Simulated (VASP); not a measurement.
# Pt (Fm-3m) in VASP: relaxation of cell and atoms with PBE

Aim: the relaxation of cell and atoms of Pt with PBE.

Program: VASP 6.6.1. These are calculated values, not measurements. Logs are shortened: lines on timing, memory, paths and dates and some standing lists are left out, and cuts for length are marked.

### Step 1. The cell of the first run

Symmetry: Fm-3m, No. 225, cubic system. The conventional cell has a = 3.967 Å, b = 3.967 Å, c = 3.967 Å, α = 90.00°, β = 90.00°, γ = 90.00°. Within 3.7 Å of Pt (site symmetry m-3m) lie 12 Pt at 2.81 Å.

### Step 2. Relaxation of cell and atoms, PBE

INCAR

```
SYSTEM = Pt
PREC = Accurate
ENCUT = 500
EDIFF = 1E-7
ISMEAR = 0
SIGMA = 0.1
LREAL = .FALSE.
LASPH = .TRUE.
NELM = 120
ALGO = Normal
ISIF = 3
LWAVE = .FALSE.
LCHARG = .FALSE.
GGA = PE
IBRION = 2
NSW = 100
EDIFFG = -0.002
GGA_COMPAT = .FALSE.
NELMIN = 4
```

KPOINTS

```
regular mesh
0
G
  18 18 18
  0 0 0
```

POSCAR

```
Pt
1.0
    0.0000000000      1.9836070078      1.9836070078
    1.9836070078      0.0000000000      1.9836070078
    1.9836070078      1.9836070078      0.0000000000
Pt
1
Direct
    0.0000000000      0.0000000000      0.0000000000
```

Potentials or basis: VASP PAW PBE potentials, release 64 (Pt).

Run with:

```bash
cat potpaw_PBE.64/Pt/POTCAR > POTCAR
mpirun -np 1 vasp_std > vasp.out
```

OUTCAR:

```text
SYSTEM = Pt
   PREC = Accurate
   ENCUT = 500
   EDIFF = 1E-7
   ISMEAR = 0
   LREAL = .FALSE.
   LASPH = .TRUE.
   NELM = 120
   ISIF = 3
   GGA = PE
   IBRION = 2
   NSW = 100
   EDIFFG = -0.002
   NELMIN = 4

 ion  position               nearest neighbor table
   1  0.000  0.000  0.000-

  LATTYP: Found a face centered cubic cell.
 ALAT       =     3.9672140156

  Lattice vectors:

 A1 = (   0.0000000000,   1.9836070078,   1.9836070078)
 A2 = (   1.9836070078,   0.0000000000,   1.9836070078)
 A3 = (   1.9836070078,   1.9836070078,   0.0000000000)

Analysis of symmetry for initial positions (statically):
=====================================================================
 Subroutine PRICEL returns:
 Original cell was already a primitive cell.

 Routine SETGRP: Setting up the symmetry group for a
 face centered cubic supercell.

 Subroutine GETGRP returns: Found 48 space group operations
 (whereof 48 operations were pure point group operations)
 out of a pool of 48 trial point group operations.

The static configuration has the point symmetry O_h .

Analysis of symmetry for dynamics (positions and initial velocities):
=====================================================================
 Subroutine PRICEL returns:
 Original cell was already a primitive cell.

 Routine SETGRP: Setting up the symmetry group for a
 face centered cubic supercell.

 Subroutine GETGRP returns: Found 48 space group operations
 (whereof 48 operations were pure point group operations)
 out of a pool of 48 trial point group operations.

The dynamic configuration has the point symmetry O_h .

 Subroutine INISYM returns: Found 48 space group operations
 (whereof 48 operations are pure point group operations),
 and found     1 'primitive' translations

----------------------------------------------------------------------------------------

                                     Primitive cell

  volume of cell :      15.6098

  direct lattice vectors                    reciprocal lattice vectors
     0.000000000  1.983607008  1.983607008    -0.252066058  0.252066058  0.252066058
     1.983607008  0.000000000  1.983607008     0.252066058 -0.252066058  0.252066058
     1.983607008  1.983607008  0.000000000     0.252066058  0.252066058 -0.252066058

  length of vectors
     2.805243933  2.805243933  2.805243933     0.436591220  0.436591220  0.436591220

  position of ions in fractional coordinates (direct lattice)
     0.000000000  0.000000000  0.000000000

[... 92 lines left out ...]
   IALGO  =     38    algorithm
   IMIX   =      4    mixing-type and parameters
     AMIX     =   0.40;   BMIX     =  1.00
     AMIX_MAG =   1.60;   BMIX_MAG =  1.00
  volume/ion in A,a.u.               =      15.61       105.34
  Fermi-wavevector in a.u.,A,eV,Ry     =   1.411267  2.666908 27.098379  1.991675
  Thomas-Fermi vector in A             =   2.533136
   LORBIT       =      0    0 simple, 1 ext, 2 COOP (PROOUT), +10 PAW based schemes
   GGA     = PE    functional components
   LHFCALC =     F    Hartree Fock is set to
   AEXX    =    0.0000 exact exchange contribution
   IVDW    =     0    specifies the selected vdW correction
   LEPSILON=     F    determine dielectric tensor
   LRPA    =     F    only Hartree local field effects (RPA)
 conjugate gradient relaxation of ions
 non-spin polarized calculation
 Gauss-broadening in eV      SIGMA  =   0.10
  energy-cutoff  :      500.00
  volume of cell :       15.61
 maximum number of plane-waves:       411
   NGX = 11   NGY = 11   NGZ = 11

--------------------------------------- Ionic step        1  -------------------------------------------

 number of electron      10.0000002 magnetization

 Free energy of the ion-electron system (eV)
  ---------------------------------------------------
  ext. energy  EPLUGINS =         0.00000000
  ---------------------------------------------------
  free energy    TOTEN  =        -6.09998211 eV

  energy without entropy =       -6.08874363  energy(sigma->0) =       -6.09436287

------------------------ aborting loop because EDIFF is reached ----------------------------------------

  FORCE on cell =-STRESS in cart. coord.  units (eV):
  Direction    XX          YY          ZZ          XY          YZ          ZX
  --------------------------------------------------------------------------------------
  -------------------------------------------------------------------------------------
  Total        0.0064340      0.0064340      0.0064340     -0.0000000      0.0000000      0.0000000
  in kB        0.6603838      0.6603838      0.6603838     -0.0000000      0.0000000      0.0000000
  external PRESSURE =       0.6603838 kB  Pullay stress =       0.0000000 kB
[... 57 lines left out ...]
--------------------------------------- Ionic step        3  -------------------------------------------

 number of electron      10.0000002 magnetization

 Free energy of the ion-electron system (eV)
  ---------------------------------------------------
  ext. energy  EPLUGINS =         0.00000000
  ---------------------------------------------------
  free energy    TOTEN  =        -6.09998265 eV

  energy without entropy =       -6.08874069  energy(sigma->0) =       -6.09436167

 E-fermi :  10.6103     XC(G=0): -13.2834

 val. band max:       10.6100579305   @ k =  -0.3333   0.3889   0.1111
 cond. band min:      10.6211741333   @ k =   0.4444   0.1111   0.0000
 fundamental gap:      0.0111162028
 Fermi energy:        10.6103041590

 k-point     1 :       0.0000    0.0000    0.0000
  band No.  band energies     occupation
      1       0.7786      2.00000
      2       7.0288      2.00000
      3       7.0288      2.00000
      4       7.0288      2.00000
      5       9.0632      2.00000
      6       9.0632      2.00000
      7      25.3413      0.00000
      8      30.1117      0.00000
      9      30.1117      0.00000
[... 265 lines left out ...]
 k-point    24 :      -0.2222    0.0556    0.0000
  band No.  band energies     occupation
      1       2.7685      2.00000
      2       6.5666      2.00000
      3       7.4023      2.00000
      4       7.4659      2.00000
      5       8.8870      2.00000
      6       9.5276      2.00000
      7      24.1009      0.00000
      8      27.0825      0.00000
      9      31.3130      0.00000

 [... further k-points ...]

------------------------ aborting loop because EDIFF is reached ----------------------------------------

  FORCE on cell =-STRESS in cart. coord.  units (eV):
  Direction    XX          YY          ZZ          XY          YZ          ZX
  --------------------------------------------------------------------------------------
  -------------------------------------------------------------------------------------
  Total        0.0011100      0.0011100      0.0011100     -0.0000000      0.0000000     -0.0000000
  in kB        0.1139072      0.1139072      0.1139072     -0.0000000      0.0000000     -0.0000000
  external PRESSURE =       0.1139072 kB  Pullay stress =       0.0000000 kB
[... 16 lines left out ...]
  FREE ENERGIE OF THE ION-ELECTRON SYSTEM (eV)
  ---------------------------------------------------
  free  energy   TOTEN  =        -6.0999826463 eV

  energy  without entropy=       -6.0887406864  energy(sigma->0) =       -6.09436167

 reached required accuracy - stopping structural energy minimisation
```

Wall time 28 s (1 thread of Intel Xeon 8481C, shared host); peak memory 0.15 GiB.

What came out:

| Quantity | Value |
| --- | --- |
| Free energy | -6.1000 eV |
| Relaxed volume | 15.61 Å³/atom |
| Relaxed cell | a = 2.805 Å, b = 2.805 Å, c = 2.805 Å, α = 60.00°, β = 60.00°, γ = 60.00° |
| Space group after relaxing (to 0.1 Å) | Fm-3m (No. 225) |
| Energy gained by relaxing | 0.0 meV/atom |
| Ionic steps | 3 |
| Pressure after relaxing | 0.0 GPa |
| Band gap on the k mesh | zero (bands 5 and 6 overlap by 2.10 eV) |

Final structure:
```cif
data_structure
_symmetry_space_group_name_H-M 'P 1'
_symmetry_Int_Tables_number 1
_cell_length_a 2.8054
_cell_length_b 2.8054
_cell_length_c 2.8054
_cell_angle_alpha 60.000
_cell_angle_beta 60.000
_cell_angle_gamma 60.000
_cell_volume 15.61
loop_
_atom_site_label
_atom_site_type_symbol
_atom_site_fract_x
_atom_site_fract_y
_atom_site_fract_z
_atom_site_occupancy
Pt1 Pt 0.00000 0.00000 0.00000 1
```

Levels at points of the mesh, in eV from the Fermi level:
| k point | band 1 | band 2 | band 3 | band 4 | band 5 | band 6 | band 7 | band 8 | band 9 |
| --- | --- | --- | --- | --- | --- | --- | --- | --- | --- |
| (0.00, 0.00, 0.00) | -9.83 | -3.58 | -3.58 | -3.58 | -1.55 | -1.55 | 14.73 | 19.50 | 19.50 |
| (0.50, 0.00, 0.00) | -6.97 | -3.64 | -3.64 | -0.33 | 0.03 | 0.03 | 5.58 | 14.29 | 18.74 |
| (0.50, 0.50, 0.00) | -6.70 | -6.26 | 0.00 | 0.45 | 0.45 | 1.85 | 8.51 | 11.28 | 11.28 |

Caveat: spin-orbit coupling is left out, which moves the levels of the heavy elements.
